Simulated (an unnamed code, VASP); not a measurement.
**One calculation of LiH, two programs**

Contents of INCAR:

```
PREC = Accurate
ENCUT = 1230
EDIFF = 1E-7
ISMEAR = 0
SIGMA = 0.1
LREAL = False
LASPH = True
NELM = 120
ALGO = Normal
ISIF = 3
LWAVE = False
LCHARG = False
GGA = PE
IBRION = 2
NSW = 90
EDIFFG = -0.04
GGA_COMPAT = False
NELMIN = 4
```

The input KPOINTS:

```
regular mesh
0
Gamma
  6 6 6
```

Contents of POSCAR:

```
LiH
1.0
    2.5376179000      0.0000000000      0.0000000000
    0.0000000000      2.5376179000      0.0000000000
    0.0000000000      0.0000000000      3.4070673600
Li H
1 1
Direct
    0.0000000000      0.0000000000      0.0000000000
    0.5000000000      0.5000000000      0.0000000000
```

Input for the unnamed code:

```yaml
crystal:
  lattice:
    - [2.5376179, 0.0, 0.0]
    - [0.0, 2.5376179, 0.0]
    - [0.0, 0.0, 3.40706736]
  atoms:
    - { symbol: Li, position: [0.0, 0.0, 0.0] }
    - { symbol: H, position: [0.5, 0.5, 0.0] }
basis:
  ecutwfc: 420
kpoints:
  mp_grid: { grid: [6, 6, 6] }
hamiltonian:
  xc: pbe
scf:
  occupations: { method: gaussian, width: 0.1 }
  lower_state_search: "off"
output:
  forces: true
  stress: true
  eigenvalues: true
relax:
  adjacent_minimum: "off"
  f_tol: 0.04
  max_steps: 70
  cell: { stress_tol: 0.4 }
```

Alike in both runs: task relaxation of cell and atoms; functional PBE; k mesh 6 × 6 × 6; occupations gaussian, width 0.1 eV; no spin polarisation.

```csv
,VASP,unnamed code
version,VASP 6.6.1,unnamed code
potentials or method,"VASP PAW PBE potentials, release 64 (Li_sv, H_h), cutoff 1230 eV","scalar-relativistic, plane waves, PAW"
valence electrons in the cell,4,4
```

|  | VASP | unnamed code | unnamed code less VASP |
| --- | --- | --- | --- |
| gap on the k mesh at the Fermi level, each at its own relaxed structure (eV) | 0.04 | 0.09 | +0.057 |
| relaxed volume (Å³/atom) | 13.58 | 13.95 | +0.368 |
| relaxed length of the cell vector where the two differ most in proportion (Å) | 3.776 | 3.868 | +0.0921 |

Noted on VASP's run: the volume moved by over 15 %.

Time and hardware:

|  | unnamed code | VASP |
| --- | --- | --- |
| wall time | 2.6 s | not given |
| run on | 1 thread | 1 core |
| processor | Intel Xeon 6975P-C (Granite Rapids) | Intel Xeon 6975P-C (Granite Rapids) |
| launch command | `dft run input.yaml --threads 1 --pin off --max-ram 2048MiB --backend cpu --events-out ev --progress --plain --runs-dir out` | `mpirun -np 1 vasp_std > vasp.out` |

Each run was timed once on a host shared with other jobs, which can slow it. The unnamed code's time covers its whole relaxation, of 8 steps. The unnamed code was a development build. These times show the scale of the cost.
